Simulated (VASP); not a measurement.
Here is a VASP 6.6.1 calculation.

The input INCAR:

```
SYSTEM = MnFeCl
  PREC = Accurate
  ENCUT = 600
  EDIFF = 1E-6
  ISMEAR = -1
  SIGMA = 0.005
  LREAL = .FALSE.
  LASPH = .TRUE.
  NELM = 120
  ALGO = Normal
  ISIF = 2
  LWAVE = .FALSE.
  LCHARG = .FALSE.
  GGA = CA
  NBANDS = 37
  GGA_COMPAT = .FALSE.
```

KPOINTS

```
regular mesh
0
G
  5 5 3
  0 0 0
```

POSCAR

```
MnFeCl
1.0
    3.9156420000      0.0000000000      0.0000000000
    0.0000000000      3.9156420000      0.0000000000
    0.0000000000      0.0000000000      6.2713670000
Fe Cl Mn
2 2 2
Direct
    0.0000000000      0.0000000000      0.0000000000
    0.5000000000      0.5000000000      0.0000000000
    0.0000000000      0.5000000000      0.7460000000
    0.5000000000      0.0000000000      0.2540000000
    0.0000000000      0.5000000000      0.3293000000
    0.5000000000      0.0000000000      0.6707000000
```

Potentials or basis: VASP PAW LDA potentials, release 64 (Fe, Cl, Mn_pv).

The run is started by

```bash
$ cat potpaw_LDA.64/Fe/POTCAR potpaw_LDA.64/Cl/POTCAR potpaw_LDA.64/Mn_pv/POTCAR > POTCAR
$ mpirun -np 1 vasp_std > vasp.out
```

Problem. Predict the band gap on the k mesh.

Solution. Zero (bands 28 and 29 overlap by 0.22 eV).

Problem. What does it give for the largest force?

Solution. 0.972 eV/Å.

Problem. Estimate the pressure.

Solution. -28.7 GPa.

Stress tensor (GPa, compression positive):
```
-24.63   0.00   0.00
  0.00 -24.63   0.00
  0.00   0.00 -36.74
```

Caveat: the stress differs along the axes, from -37 to -25 GPa; the run has no spin polarisation. With open d or f shells a metallic result of LDA can be an artefact of self-interaction; +U or a hybrid may open a gap.

Cost: the LDA single point behind this (6 atoms in its input) took 1.8 min on one MPI rank of Intel Xeon 8259CL. The host was shared with other jobs.
